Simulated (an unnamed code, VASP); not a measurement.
# AlCu: VASP beside the unnamed code

File POSCAR:

```
AlCu
1.0
    2.9975090000      0.0000000000      0.0000000000
    0.0000000000      2.9975090000      0.0000000000
    0.0000000000      0.0000000000      2.9975090000
Al Cu
1 1
Direct
    0.0000000000      0.0000000000      0.0000000000
    0.4582987074      0.5000000000      0.5000000000
```

Contents of INCAR.step1:

```
  PREC = Accurate
  ENCUT = 520
  ISMEAR = 0
  SIGMA = 0.15
  LREAL = F
  LASPH = T
  NELM = 60
  NBANDS = 14
  GGA = PE
  ALGO = Normal
  EDIFF = 1E-4
  LWAVE = T
  LCHARG = F
```

The input INCAR.step2:

```
  PREC = Accurate
  ENCUT = 520
  EDIFF = 1E-7
  ISMEAR = 0
  SIGMA = 0.15
  LREAL = F
  LASPH = T
  NELM = 60
  ALGO = Normal
  ISIF = 2
  LWAVE = F
  LCHARG = F
  METAGGA = R2SCAN
  LMIXTAU = T
  NBANDS = 14
  ISTART = 1
```

The input KPOINTS:

```
Automatic mesh
0
Gamma
  16 16 16
```

Input for the unnamed code:

```yaml
crystal:
  lattice:
    - [2.997509, 0.0, 0.0]
    - [0.0, 2.997509, 0.0]
    - [0.0, 0.0, 2.997509]
  atoms:
    - { symbol: Al, position: [0.0, 0.0, 0.0] }
    - { symbol: Cu, position: [0.4582987074, 0.5, 0.5] }
basis:
  ecutwfc: 500
kpoints:
  mp_grid: { grid: [16, 16, 16] }
hamiltonian:
  xc: r2scan
scf:
  occupations: { method: gaussian, width: 0.15 }
output:
  forces: true
  stress: true
  eigenvalues: true
```

Change from the starting cell: all Cu atoms moved +0.125 Å, as atom 2 towards its neighbour atom 2 (Cu) at 2.998 Å.

Alike in both runs: task single point; functional r2SCAN; k mesh 16 × 16 × 16; occupations gaussian, width 0.15 eV; no spin polarisation.

|  | VASP | unnamed code |
| --- | --- | --- |
| version | VASP 6.6.1 | unnamed code |
| potentials or method | VASP PAW PBE potentials, release 64 (Al, Cu) | scalar-relativistic, plane waves, PAW |
| plane-wave cutoff (eV) | 520 | 500 |
| valence electrons in the cell | 14 | 22 |

|  | VASP | unnamed code | unnamed code less VASP |
| --- | --- | --- | --- |
| gap on the k mesh at the Fermi level (eV) | none | none | - |
| pressure (GPa) | -4.2 | -4.2 | +0.02 |
| traceless stress, the component that is largest in VASP (GPa) | -0.35 | -0.35 | +0.001 |
| rms of the force components (eV/Å) | 0.288 | 0.288 | +0.0001 |

VASP's potentials were made for PBE, not for r2SCAN. Atom by atom the forces differ by 0.000 eV/Å (rms over components). A gap of «none» marks a metal or a gap that the smearing closes. With one functional, cell and mesh, what is left measures potentials, basis and numerics. VASP's potentials hold 14 valence electrons a cell and the unnamed code's 22, so a difference there can come from the potentials and not from the codes.

How long it took:

|  | VASP | unnamed code |
| --- | --- | --- |
| wall time | not given | 23 s |
| run on | 1 core | 1 thread |
| processor | Intel Xeon 8259CL | Intel Xeon at 2.7 GHz |
| launch command | `mpirun -np 1 vasp_std > vasp.out` | `dft run input.yaml --threads 1 --pin off --max-ram 2560MiB --backend cpu --events-out ev --progress --plain --runs-dir out` |

Each time is that of a single run on a shared host, so it is rough. A run may also have computed things that aren't shown. The unnamed code was a development build. These times show the scale of the cost.
